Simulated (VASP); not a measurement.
# ZnPt (P4/mmm) in VASP: electric field gradients with LDA

Aim: the electric field gradients of ZnPt with LDA.

Program: VASP 6.6.1. These are calculated values, not measurements. Logs are shortened: lines on timing, memory, paths and dates and some standing lists are left out, and cuts for length are marked.

## Step 1: The cell of the first run

The structure is tetragonal, space group P4/mmm (No. 123). Conventional cell: a = 2.810 Å, b = 2.810 Å, c = 3.443 Å, α = 90.00°, β = 90.00°, γ = 90.00°. Zn (site symmetry 4/mmm) has 8 Pt at 2.63 Å and 6 Zn at 2.81 to 3.44 Å within 3.5 Å. Pt (site symmetry 4/mmm) has 8 Zn at 2.63 Å and 6 Pt at 2.81 to 3.44 Å within 3.5 Å.

## Step 2: Electric field gradients, LDA

Contents of INCAR:

```
PREC = Accurate
ENCUT = 400
EDIFF = 1E-8
ISMEAR = -1
SIGMA = 0.15
LREAL = F
LASPH = T
NELM = 120
ALGO = Normal
ISIF = 2
LWAVE = F
LCHARG = F
GGA = CA
LEFG = T
NBANDS = 18
GGA_COMPAT = F
```

Contents of KPOINTS:

```
regular mesh
0
Gamma
  16 16 12
```

Contents of POSCAR:

```
ZnPt
1.0
    2.8102131720      0.0000000000      0.0000000000
    0.0000000000      2.8102131720      0.0000000000
    0.0000000000      0.0000000000      3.4431160050
Zn Pt
1 1
Direct
    0.5000000000      0.5000000000      0.5000000000
    0.0000000000      0.0000000000      0.0000000000
```

Potentials or basis: VASP PAW LDA potentials, release 64 (Zn, Pt).

Command:

```bash
$ cat potpaw_LDA.64/Zn/POTCAR potpaw_LDA.64/Pt/POTCAR > POTCAR
$ mpirun -np 1 vasp_std > vasp.out
```

OUTCAR:

```text
PREC = Accurate
   ENCUT = 400
   EDIFF = 1E-8
   ISMEAR = -1
   LREAL = F
   LASPH = T
   NELM = 120
   ISIF = 2
   GGA = CA

 ion  position               nearest neighbor table
   1  0.500  0.500  0.500-   2 2.63   2 2.63   2 2.63   2 2.63   2 2.63   2 2.63   2 2.63   2 2.63

   2  0.000  0.000  0.000-   1 2.63   1 2.63   1 2.63   1 2.63   1 2.63   1 2.63   1 2.63   1 2.63

  LATTYP: Found a simple tetragonal cell.
 ALAT       =     2.8102131720
 C/A-ratio  =     1.2252152397

  Lattice vectors:

 A1 = (   2.8102131720,   0.0000000000,   0.0000000000)
 A2 = (   0.0000000000,   2.8102131720,   0.0000000000)
 A3 = (   0.0000000000,   0.0000000000,   3.4431160050)

Analysis of symmetry for initial positions (statically):
=====================================================================
 Subroutine PRICEL returns:
 Original cell was already a primitive cell.

 Routine SETGRP: Setting up the symmetry group for a
 simple tetragonal supercell.

 Subroutine GETGRP returns: Found 16 space group operations
 (whereof 16 operations were pure point group operations)
 out of a pool of 16 trial point group operations.

The static configuration has the point symmetry D_4h.

Analysis of symmetry for dynamics (positions and initial velocities):
=====================================================================
 Subroutine PRICEL returns:
 Original cell was already a primitive cell.

 Routine SETGRP: Setting up the symmetry group for a
 simple tetragonal supercell.

 Subroutine GETGRP returns: Found 16 space group operations
 (whereof 16 operations were pure point group operations)
 out of a pool of 16 trial point group operations.

The dynamic configuration has the point symmetry D_4h.

 Subroutine INISYM returns: Found 16 space group operations
 (whereof 16 operations are pure point group operations),
 and found     1 'primitive' translations

----------------------------------------------------------------------------------------

                                     Primitive cell

  volume of cell :      27.1913

  direct lattice vectors                    reciprocal lattice vectors
     2.810213172  0.000000000  0.000000000     0.355844891  0.000000000  0.000000000
     0.000000000  2.810213172  0.000000000     0.000000000  0.355844891  0.000000000
     0.000000000  0.000000000  3.443116005     0.000000000  0.000000000  0.290434594

  length of vectors
     2.810213172  2.810213172  3.443116005     0.355844891  0.355844891  0.290434594

  position of ions in fractional coordinates (direct lattice)
     0.500000000  0.500000000  0.500000000
     0.000000000  0.000000000  0.000000000

  ion indices of the primitive-cell ions
   primitive index   ion index
                 1           1
                 2           2

----------------------------------------------------------------------------------------

 KPOINTS: regular mesh

Automatic generation of k-mesh.
 Grid dimensions read from file:
 generate k-points for:   16   16   12

 Generating k-lattice:

  Cartesian coordinates                     Fractional coordinates (reciprocal lattice)
     0.022240306  0.000000000  0.000000000     0.062500000  0.000000000  0.000000000
     0.000000000  0.022240306  0.000000000     0.000000000  0.062500000  0.000000000
     0.000000000  0.000000000  0.024202883     0.000000000  0.000000000  0.083333333

  Length of vectors
     0.022240306  0.022240306  0.024202883

  Shift w.r.t. Gamma in fractional coordinates (k-lattice)
     0.000000000  0.000000000  0.000000000

 Subroutine IBZKPT returns following result:
 ===========================================

 Found    315 irreducible k-points:

 Following reciprocal coordinates:
            Coordinates               Weight
  0.000000  0.000000  0.000000      1.000000
  0.062500  0.000000  0.000000      4.000000
  0.125000  0.000000  0.000000      4.000000
  0.187500  0.000000  0.000000      4.000000
  0.250000  0.000000  0.000000      4.000000
  0.312500  0.000000  0.000000      4.000000
[... 16 lines left out ...]
  0.437500  0.125000  0.000000      8.000000
  0.500000  0.125000  0.000000      4.000000
 [... further k-points ...]
   k-points           NKPTS =    315   k-points in BZ     NKDIM =    315   number of bands    NBANDS=     18
   number of dos      NEDOS =    301   number of ions     NIONS =      2
   total plane-waves  NPLWV =   7776
   dimension x,y,z NGX =    18 NGY =   18 NGZ =   24
   dimension x,y,z NGXF=    36 NGYF=   36 NGZF=   48
   ions per type =               1   1
   NGX,Y,Z   is equivalent  to a cutoff of  10.65, 10.65, 11.59 a.u.
   NGXF,Y,Z  is equivalent  to a cutoff of  21.30, 21.30, 23.18 a.u.
 SYSTEM =  unknown system
   PREC   = accura    normal or accurate (medium, high low for compatibility)
   ISTART =      0    job   : 0-new  1-cont  2-samecut
   ICHARG =      2    charge: 1-file 2-atom 10-const
   ISPIN  =      1    spin polarized calculation?
   LNONCOLLINEAR =      F non collinear calculations
   LSORBIT =      F    spin-orbit coupling
   LASPH  =      T    aspherical Exc in radial PAW
   ENCUT  =  400.0 eV  29.40 Ry    5.42 a.u.   4.58  4.58  5.61*2*pi/ulx,y,z
   NELM   =    120;   NELMIN=  2; NELMDL= -5     # of ELM steps
   EDIFF  = 0.1E-07   stopping-criterion for ELM
   LREAL  =      F    real-space projection
   EDIFFG = 0.1E-06   stopping-criterion for IOM
   NSW    =      0    number of steps for IOM
   IBRION =     -1    ionic relax: 0-MD 1-quasi-New 2-CG
   NFREE  =      0    steps in history (QN), initial steepest desc. (CG)
   ISIF   =      2    stress and relaxation
   ISYM   =      2    0-nonsym 1-usesym 2-fastsym
   POTIM  = 0.5000    time-step for ionic-motion
   TEBEG  =    0.0;   TEEND  =   0.0 temperature during run
   PSTRESS=    0.0 pullay stress
   NELECT =      22.0000    total number of electrons
   NUPDOWN=      -1.0000    fix difference up-down
   EMIN   =  10.00;   EMAX   =-10.00  energy-range for DOS
   EFERMI =   0.00;   METHOD = LEGACY
   ISMEAR =    -1;   SIGMA  =   0.15  broadening in eV -4-tet -1-fermi 0-gaus
   EFERMI_NEDOS =   21; number of points for ismear=-14 and -15
   IALGO  =     38    algorithm
   IMIX   =      4    mixing-type and parameters
     AMIX     =   0.40;   BMIX     =  1.00
     AMIX_MAG =   1.60;   BMIX_MAG =  1.00
  volume/ion in A,a.u.               =      13.60        91.75
  Fermi-wavevector in a.u.,A,eV,Ry     =   1.525477  2.882734 31.661846  2.327080
  Thomas-Fermi vector in A             =   2.633642
   LORBIT       =      0    0 simple, 1 ext, 2 COOP (PROOUT), +10 PAW based schemes
   GGA     = CA    functional components
   LHFCALC =     F    Hartree Fock is set to
   AEXX    =    0.0000 exact exchange contribution
   IVDW    =     0    specifies the selected vdW correction
   LEPSILON=     F    determine dielectric tensor
   LRPA    =     F    only Hartree local field effects (RPA)
 non-spin polarized calculation
  energy-cutoff  :      400.00
  volume of cell :       27.19
 maximum number of plane-waves:       519
   NGX =  9   NGY =  9   NGZ = 11

 number of electron      22.0000066 magnetization

 Free energy of the ion-electron system (eV)
  ---------------------------------------------------
  ext. energy  EPLUGINS =         0.00000000
  ---------------------------------------------------
  free energy    TOTEN  =       -10.54655077 eV

  energy without entropy =      -10.51500336  energy(sigma->0) =      -10.53077707

 E-fermi :   8.0087     XC(G=0): -13.4316

 val. band max:        8.0049308429   @ k =   0.1875   0.0625   0.3333
 cond. band min:       8.0095166970   @ k =   0.5000   0.4375   0.5000
 fundamental gap:      0.0045858541
 Fermi energy:         8.0086670399

 k-point     1 :       0.0000    0.0000    0.0000
  band No.  band energies     occupation
      1      -2.9309      2.00000
      2      -0.1053      2.00000
      3      -0.0296      2.00000
      4       0.8263      2.00000
      5       0.8263      2.00000
      6       1.0971      2.00000
[... 10 lines left out ...]
     17      24.2315      0.00000
     18      25.5864      0.00000

 k-point     2 :       0.0625    0.0000    0.0000
  band No.  band energies     occupation
      1      -2.8403      2.00000
      2      -0.0757      2.00000
      3      -0.0035      2.00000
      4       0.8179      2.00000
      5       0.8344      2.00000
      6       1.0887      2.00000
[... 10 lines left out ...]
     17      24.7324      0.00000
     18      25.6555      0.00000

 k-point     3 :       0.1250    0.0000    0.0000
  band No.  band energies     occupation
      1      -2.5727      2.00000
      2      -0.0020      2.00000
      3       0.0801      2.00000
      4       0.7938      2.00000
      5       0.8575      2.00000
      6       1.0643      2.00000
[... 10 lines left out ...]
     17      25.7748      0.00000
     18      26.3706      0.00000

 k-point     4 :       0.1875    0.0000    0.0000
  band No.  band energies     occupation
      1      -2.1418      2.00000
      2       0.0925      2.00000
      3       0.2192      2.00000
      4       0.7588      2.00000
      5       0.8926      2.00000
      6       1.0281      2.00000
[... 10 lines left out ...]
     17      25.6090      0.00000
     18      27.8125      0.00000

 k-point     5 :       0.2500    0.0000    0.0000
  band No.  band energies     occupation
      1      -1.5708      2.00000
      2       0.1999      2.00000
      3       0.3866      2.00000
      4       0.7197      2.00000
      5       0.9343      2.00000
      6       0.9861      2.00000
[... 10 lines left out ...]
     17      24.7882      0.00000
     18      27.2799      0.00000

 k-point     6 :       0.3125    0.0000    0.0000
  band No.  band energies     occupation
      1      -0.8985      2.00000
      2       0.3112      2.00000
      3       0.5552      2.00000
      4       0.6828      2.00000
      5       0.9449      2.00000
      6       0.9766      2.00000
[... 307 lines left out ...]
 k-point    21 :       0.3125    0.1250    0.0000
  band No.  band energies     occupation
      1      -0.6490      2.00000
      2       0.3971      2.00000
      3       0.5530      2.00000
      4       0.5982      2.00000
      5       0.8942      2.00000
      6       0.9952      2.00000
[... 10 lines left out ...]
     17      23.4585      0.00000
     18      24.8919      0.00000

 k-point    22 :       0.3750    0.1250    0.0000
  band No.  band energies     occupation
      1      -0.0683      2.00000
      2       0.4886      2.00000
      3       0.5723      2.00000
      4       0.6102      2.00000
      5       0.8736      2.00000
      6       1.1548      2.00000
[... 10 lines left out ...]
     17      22.4547      0.00000
     18      23.8474      0.00000

 k-point    23 :       0.4375    0.1250    0.0000
  band No.  band energies     occupation
      1       0.3173      2.00000
      2       0.5545      2.00000
      3       0.5592      2.00000
      4       0.5931      2.00000
      5       0.8526      2.00000
      6       1.5075      2.00000
[... 10 lines left out ...]
     17      21.1070      0.00000
     18      23.6084      0.00000

 k-point    24 :       0.5000    0.1250    0.0000
  band No.  band energies     occupation
      1       0.4763      2.00000
      2       0.5286      2.00000
      3       0.5556      2.00000
      4       0.5868      2.00000
      5       0.8436      2.00000
      6       1.7563      2.00000
[... 10 lines left out ...]
     17      20.2067      0.00000
     18      23.5862      0.00000

 [... further k-points ...]
[... 5 lines left out ...]
  --------------------------------------------------------------------------------------
  -------------------------------------------------------------------------------------
  Total        0.1578591      0.1578591      0.1501097      0.0000000      0.0000000      0.0000000
  in kB        9.3014382      9.3014382      8.8448205      0.0000000      0.0000000      0.0000000
  external PRESSURE =       9.1492323 kB  Pullay stress =       0.0000000 kB

 VOLUME and BASIS-vectors are now :
 -----------------------------------------------------------------------------
  energy-cutoff  :      400.00
  volume of cell :       27.19
      direct lattice vectors                 reciprocal lattice vectors
     2.810213172  0.000000000  0.000000000     0.355844891  0.000000000  0.000000000
     0.000000000  2.810213172  0.000000000     0.000000000  0.355844891  0.000000000
     0.000000000  0.000000000  3.443116005     0.000000000  0.000000000  0.290434594

 POSITION                                       TOTAL-FORCE (eV/Angst)
 -----------------------------------------------------------------------------------
      1.40511      1.40511      1.72156         0.000000      0.000000      0.000000
      0.00000      0.00000      0.00000         0.000000      0.000000      0.000000
 -----------------------------------------------------------------------------------
    total drift:                                0.000000     -0.000000      0.000000

  FREE ENERGIE OF THE ION-ELECTRON SYSTEM (eV)
  ---------------------------------------------------
  free  energy   TOTEN  =       -10.5465507712 eV

  energy  without entropy=      -10.5150033602  energy(sigma->0) =      -10.53077707

 Electric field gradients (V/A^2)
---------------------------------------------------------------------
 ion       V_xx      V_yy      V_zz      V_xy      V_xz      V_yz
---------------------------------------------------------------------
   1      11.294    11.294   -22.589    -0.000    -0.000     0.000
   2     -98.533   -98.533   197.065    -0.000    -0.000     0.000
---------------------------------------------------------------------

 Electric field gradients after diagonalization (V/A^2)
 (convention: |V_zz| > |V_xx| > |V_yy|)
----------------------------------------------------------------------
 ion       V_xx      V_yy      V_zz     asymmetry (V_yy - V_xx)/ V_zz
----------------------------------------------------------------------
   1      11.294    11.294   -22.589       0.000
   2     -98.533   -98.533   197.065       0.000
----------------------------------------------------------------------

           NMR quadrupolar parameters

 Cq : quadrupolar parameter    Cq=e*Q*V_zz/h
 eta: asymmetry parameters     (V_yy - V_xx)/ V_zz
 Q  : nuclear electric quadrupole moment in mb (millibarn)
----------------------------------------------------------------------
 ion       Cq(MHz)       eta       Q (mb)
----------------------------------------------------------------------
   1      -0.055       0.000       1.000
   2       0.477       0.000       1.000
----------------------------------------------------------------------
```

It took 77 s on 1 thread of Intel Xeon 8481C, shared host; peak memory 0.21 GiB.

What came out:

```yaml
Free_energy: -10.5466 eV
Pressure: 0.9 GPa
Band_gap_on_the_k_mesh: zero (bands 11 and 12 overlap by 5.02 eV)
Largest_electric_field_gradient_by_atom: Zn -22.6; Pt +197.1 V/Å²
```

Electric field gradients, principal values (V/Å²):
```
atom    least   middle  greatest (by size)
1 Zn   11.294   11.294             -22.589
2 Pt  -98.533  -98.533             197.065
```

Caveat: without QUAD_EFG the Cq values of the log hold for a quadrupole moment of 1 mb, not for the nuclei; spin-orbit coupling is left out, which moves the levels of the heavy elements.
